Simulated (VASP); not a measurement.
# Ru in VASP: single point with r2SCAN

Aim: the single point of Ru with r2SCAN.

All numbers are computed with VASP 6.6.1; they aren't measurements. Logs are shortened: lines on timing, memory, paths and dates and some standing lists are left out, and cuts for length are marked.

## Step 1: The cell of the first run

The cell holds a slab with vacuum, 3 atoms: a = 2.703 Å, b = 2.703 Å, c = 20.264 Å, α = 90.00°, β = 90.00°, γ = 120.00°.

## Step 2: Single point, r2SCAN

File POSCAR:

```
Ru
1.0
    2.7028907931      0.0000000000      0.0000000000
   -1.3514453966      2.3407720905      0.0000000000
    0.0000000000      0.0000000000     20.2644000000
Ru
3
Direct
    0.0000000000      0.0000000000      0.3986528282
    0.3333333333      0.6666666667      0.5000000178
    0.0000000000      0.0000000000      0.6013471541
```

File INCAR.step1:

```
PREC = Accurate
ENCUT = 460
ISMEAR = -1
SIGMA = 0.05
LREAL = F
LASPH = T
NELM = 120
LDIPOL = T
IDIPOL = 3
DIPOL = 0.5 0.5 0.500
NBANDS = 31
EFIELD = -0.1
GGA = PE
ALGO = Normal
EDIFF = 1E-5
LWAVE = T
LCHARG = F
GGA_COMPAT = F
NELMDL = -8
```

File INCAR.step2:

```
PREC = Accurate
ENCUT = 460
EDIFF = 1E-6
ISMEAR = -1
SIGMA = 0.05
LREAL = F
LASPH = T
NELM = 120
ALGO = Normal
ISIF = 2
LWAVE = F
LCHARG = F
LDIPOL = T
IDIPOL = 3
DIPOL = 0.5 0.5 0.500
METAGGA = R2SCAN
LMIXTAU = T
NBANDS = 31
EFIELD = -0.1
ISTART = 1
GGA_COMPAT = F
```

File KPOINTS:

```
regular mesh
0
Gamma
  15 15 1
```

Potentials or basis: VASP PAW PBE potentials, release 64 (Ru_sv).

The run is started by

```
$ cat potpaw_PBE.64/Ru_sv/POTCAR > POTCAR
$ cp INCAR.step1 INCAR
$ mpirun -np 1 vasp_std > vasp.out
$ cp INCAR.step2 INCAR
$ mpirun -np 1 vasp_std > vasp.out
```

OUTCAR:

```text
PREC = Accurate
   ENCUT = 460
   EDIFF = 1E-6
   ISMEAR = -1
   LREAL = F
   LASPH = T
   NELM = 120
   ISIF = 2
   METAGGA = R2SCAN
   ISTART = 1

 ion  position               nearest neighbor table
   1  0.000  0.000  0.399-   2 2.58   2 2.58   2 2.58
   2  0.333  0.667  0.500-   3 2.58   3 2.58   3 2.58   1 2.58   1 2.58   1 2.58
   3  0.000  0.000  0.601-   2 2.58   2 2.58   2 2.58

  LATTYP: Found a hexagonal cell.
 ALAT       =     2.7028907931
 C/A-ratio  =     7.4973062366

  Lattice vectors:

 A1 = (   2.7028907931,   0.0000000000,   0.0000000000)
 A2 = (  -1.3514453966,   2.3407720905,   0.0000000000)
 A3 = (   0.0000000000,   0.0000000000,  20.2644000000)

Analysis of symmetry for initial positions (statically):
=====================================================================
 Subroutine PRICEL returns:
 Original cell was already a primitive cell.

 Routine SETGRP: Setting up the symmetry group for a
 hexagonal supercell.

 Subroutine GETGRP returns: Found 12 space group operations
 (whereof 12 operations were pure point group operations)
 out of a pool of 24 trial point group operations.

The static configuration has the point symmetry D_3h.

Analysis of symmetry for dynamics (positions and initial velocities):
=====================================================================
 An external electric field (EFIELD) may reduce the allowed symmetry operations
 Subroutine PRICEL returns:
 Original cell was already a primitive cell.

 Routine SETGRP: Setting up the symmetry group for a
 hexagonal supercell.

 Subroutine GETGRP returns: Found  6 space group operations
 (whereof  6 operations were pure point group operations)
 out of a pool of 24 trial point group operations.

The dynamic configuration has the point symmetry C_3v.

 Subroutine INISYM returns: Found  6 space group operations
 (whereof  6 operations are pure point group operations),
 and found     1 'primitive' translations

----------------------------------------------------------------------------------------

                                     Primitive cell

  volume of cell :     128.2098

  direct lattice vectors                    reciprocal lattice vectors
     2.702890793  0.000000000  0.000000000     0.369974252  0.213604734  0.000000000
    -1.351445397  2.340772090  0.000000000     0.000000000  0.427209468  0.000000000
     0.000000000  0.000000000 20.264400000     0.000000000  0.000000000  0.049347624

  length of vectors
     2.702890793  2.702890793 20.264400000     0.427209468  0.427209468  0.049347624

  position of ions in fractional coordinates (direct lattice)
     0.000000000  0.000000000  0.398652828
     0.333333333  0.666666667  0.500000018
     0.000000000  0.000000000  0.601347154

  ion indices of the primitive-cell ions
   primitive index   ion index
                 1           1
                 2           2
                 3           3

----------------------------------------------------------------------------------------

 KPOINTS: regular mesh

Automatic generation of k-mesh.
 Grid dimensions read from file:
 generate k-points for:   15   15    1

 Generating k-lattice:

  Cartesian coordinates                     Fractional coordinates (reciprocal lattice)
     0.024664950  0.014240316  0.000000000     0.066666667  0.000000000  0.000000000
     0.000000000  0.028480631  0.000000000     0.000000000  0.066666667  0.000000000
     0.000000000  0.000000000  0.049347624     0.000000000  0.000000000  1.000000000

  Length of vectors
     0.028480631  0.028480631  0.049347624

  Shift w.r.t. Gamma in fractional coordinates (k-lattice)
     0.000000000  0.000000000  0.000000000

 Subroutine IBZKPT returns following result:
 ===========================================

 Found     27 irreducible k-points:

 Following reciprocal coordinates:
            Coordinates               Weight
  0.000000  0.000000  0.000000      1.000000
  0.066667  0.000000  0.000000      6.000000
  0.133333  0.000000  0.000000      6.000000
  0.200000  0.000000  0.000000      6.000000
  0.266667  0.000000  0.000000      6.000000
  0.333333  0.000000  0.000000      6.000000
[... 16 lines left out ...]
  0.333333  0.200000  0.000000     12.000000
  0.400000  0.200000  0.000000      6.000000
 [... further k-points ...]
   k-points           NKPTS =     27   k-points in BZ     NKDIM =     27   number of bands    NBANDS=     31
   number of dos      NEDOS =    301   number of ions     NIONS =      3
   total plane-waves  NPLWV =  57600
   dimension x,y,z NGX =    20 NGY =   20 NGZ =  144
   dimension x,y,z NGXF=    40 NGYF=   40 NGZF=  288
   ions per type =               3
   NGX,Y,Z   is equivalent  to a cutoff of  12.30, 12.30, 11.81 a.u.
   NGXF,Y,Z  is equivalent  to a cutoff of  24.60, 24.60, 23.63 a.u.
 SYSTEM =  unknown system
   PREC   = accura    normal or accurate (medium, high low for compatibility)
   ISTART =      1    job   : 0-new  1-cont  2-samecut
   ICHARG =      0    charge: 1-file 2-atom 10-const
   ISPIN  =      1    spin polarized calculation?
   LNONCOLLINEAR =      F non collinear calculations
   LSORBIT =      F    spin-orbit coupling
   LASPH  =      T    aspherical Exc in radial PAW
   ENCUT  =  460.0 eV  33.81 Ry    5.81 a.u.   4.73  4.73 35.44*2*pi/ulx,y,z
   NELM   =    120;   NELMIN=  2; NELMDL=  0     # of ELM steps
   EDIFF  = 0.1E-05   stopping-criterion for ELM
   LREAL  =      F    real-space projection
   EDIFFG = 0.1E-04   stopping-criterion for IOM
   NSW    =      0    number of steps for IOM
   IBRION =     -1    ionic relax: 0-MD 1-quasi-New 2-CG
   NFREE  =      0    steps in history (QN), initial steepest desc. (CG)
   ISIF   =      2    stress and relaxation
   ISYM   =      2    0-nonsym 1-usesym 2-fastsym
   POTIM  = 0.5000    time-step for ionic-motion
   TEBEG  =    0.0;   TEEND  =   0.0 temperature during run
   PSTRESS=    0.0 pullay stress
   NELECT =      48.0000    total number of electrons
   NUPDOWN=      -1.0000    fix difference up-down
   EMIN   =  10.00;   EMAX   =-10.00  energy-range for DOS
   EFERMI =   0.00;   METHOD = LEGACY
   ISMEAR =    -1;   SIGMA  =   0.05  broadening in eV -4-tet -1-fermi 0-gaus
   EFERMI_NEDOS =   21; number of points for ismear=-14 and -15
   IALGO  =     38    algorithm
   IMIX   =      4    mixing-type and parameters
     AMIX     =   0.40;   BMIX     =  1.00
     AMIX_MAG =   1.60;   BMIX_MAG =  1.00
  volume/ion in A,a.u.               =      42.74       288.40
  Fermi-wavevector in a.u.,A,eV,Ry     =   1.179908  2.229703 18.941796  1.392183
  Thomas-Fermi vector in A             =   2.316210
   LORBIT       =      0    0 simple, 1 ext, 2 COOP (PROOUT), +10 PAW based schemes
   METAGGA = R2SCAN    functional components
   LHFCALC =     F    Hartree Fock is set to
   AEXX    =    0.0000 exact exchange contribution
   IVDW    =     0    specifies the selected vdW correction
   LEPSILON=     F    determine dielectric tensor
   LRPA    =     F    only Hartree local field effects (RPA)
 non-spin polarized calculation
  energy-cutoff  :      460.00
  volume of cell :      128.21
 maximum number of plane-waves:      2903
 NGX is ok and might be reduce to    20

 number of electron      47.9999983 magnetization

 dipolmoment           0.000000      0.000000     -0.027251 electrons x Angstroem

 Free energy of the ion-electron system (eV)
  ---------------------------------------------------
  ext. energy  EPLUGINS =         0.00000000
  ---------------------------------------------------
  free energy    TOTEN  =       -74.31359843 eV

  energy without entropy =      -74.29945569  energy(sigma->0) =      -74.30652706

 E-fermi :   1.4888     XC(G=0):  -5.7895

 val. band max:        1.4691272737   @ k =   0.1333   0.0667   0.0000
 cond. band min:       1.5606826512   @ k =   0.4000   0.0000   0.0000
 fundamental gap:      0.0915553775
 Fermi energy:         1.4888107301

 k-point     1 :       0.0000    0.0000    0.0000
  band No.  band energies     occupation
      1     -74.2231      2.00000
      2     -73.5140      2.00000
      3     -73.4961      2.00000
      4     -43.7580      2.00000
      5     -42.9767      2.00000
      6     -42.9767      2.00000
[... 23 lines left out ...]
     30       2.7006      0.00000
     31       2.7249      0.00000

 k-point     2 :       0.0667    0.0000    0.0000
  band No.  band energies     occupation
      1     -74.2174      2.00000
      2     -73.5090      2.00000
      3     -73.4917      2.00000
      4     -43.7469      2.00000
      5     -43.0334      2.00000
      6     -42.9859      2.00000
[... 23 lines left out ...]
     30       2.7422      0.00000
     31       3.9029      0.00000

 k-point     3 :       0.1333    0.0000    0.0000
  band No.  band energies     occupation
      1     -74.2013      2.00000
      2     -73.4946      2.00000
      3     -73.4792      2.00000
      4     -43.7159      2.00000
      5     -43.1616      2.00000
      6     -43.0118      2.00000
[... 23 lines left out ...]
     30       3.1852      0.00000
     31       5.0997      0.00000

 k-point     4 :       0.2000    0.0000    0.0000
  band No.  band energies     occupation
      1     -74.1774      2.00000
      2     -73.4733      2.00000
      3     -73.4608      2.00000
      4     -43.6715      2.00000
      5     -43.3260      2.00000
      6     -43.0497      2.00000
[... 635 lines left out ...]
     30       7.3957      0.00000
     31       9.8960      0.00000

 k-point    23 :       0.3333    0.2000    0.0000
  band No.  band energies     occupation
      1     -74.0841      2.00000
      2     -73.3905      2.00000
      3     -73.3893      2.00000
      4     -43.7495      2.00000
      5     -43.5304      2.00000
      6     -43.3770      2.00000
[... 23 lines left out ...]
     30       8.5253      0.00000
     31      10.6900      0.00000

 k-point    24 :       0.4000    0.2000    0.0000
  band No.  band energies     occupation
      1     -74.0793      2.00000
      2     -73.3863      2.00000
      3     -73.3857      2.00000
      4     -43.7661      2.00000
      5     -43.5257      2.00000
      6     -43.3958      2.00000
[... 23 lines left out ...]
     30       8.5727      0.00000
     31      10.2591      0.00000

 [... further k-points ...]

------------------------ aborting loop because EDIFF is reached ----------------------------------------

 vacuum level on the upper side and lower side of the slab       (xc-potential included)         0.587        -0.624

  FORCE on cell =-STRESS in cart. coord.  units (eV):
  Direction    XX          YY          ZZ          XY          YZ          ZX
  --------------------------------------------------------------------------------------
  -------------------------------------------------------------------------------------
  Total       -3.1052716     -3.1052716     -0.2109601      0.0000000      0.0000000     -0.0000000
  in kB      -38.8050995    -38.8050995     -2.6362682      0.0000000      0.0000000     -0.0000000
  external PRESSURE =     -26.7488224 kB  Pullay stress =       0.0000000 kB

 VOLUME and BASIS-vectors are now :
 -----------------------------------------------------------------------------
  energy-cutoff  :      460.00
  volume of cell :      128.21
      direct lattice vectors                 reciprocal lattice vectors
     2.702890793  0.000000000  0.000000000     0.369974252  0.213604734  0.000000000
    -1.351445397  2.340772090  0.000000000     0.000000000  0.427209468  0.000000000
     0.000000000  0.000000000 20.264400000     0.000000000  0.000000000  0.049347624

 POSITION                                       TOTAL-FORCE (eV/Angst)
 -----------------------------------------------------------------------------------
      0.00000      0.00000      8.07846        -0.000000      0.000000     -0.016611
     -0.00000      1.56051     10.13220         0.000000     -0.000000      0.008464
      0.00000      0.00000     12.18594        -0.000000      0.000000      0.008147
 -----------------------------------------------------------------------------------
    total drift:                                0.000000     -0.000000      0.000172

  FREE ENERGIE OF THE ION-ELECTRON SYSTEM (eV)
  ---------------------------------------------------
  free  energy   TOTEN  =       -74.3135984321 eV

  energy  without entropy=      -74.2994556861  energy(sigma->0) =      -74.30652706

 vacuum level on the upper side and lower side of the slab         7.028         5.839
```

It took 11 min on 1 thread of Intel Xeon Platinum 8375C at 2.90GHz (Ice Lake), shared host; peak memory 0.26 GiB.

What came out:

```yaml
Free_energy: -74.3136 eV
Largest_force: 0.017 eV/Å
Band_gap_on_the_k_mesh: zero (bands 24 and 25 overlap by 2.20 eV)
```

Forces in eV/Å, atoms in the order of the input:
```
Ru   0.000  0.000 -0.017
Ru   0.000  0.000  0.008
Ru   0.000  0.000  0.008
```

Caveat: the PAW data sets were made with another functional, which shifts forces and pressure a little.

The gap in the log of VASP goes by the Fermi energy; the results here count the filled bands.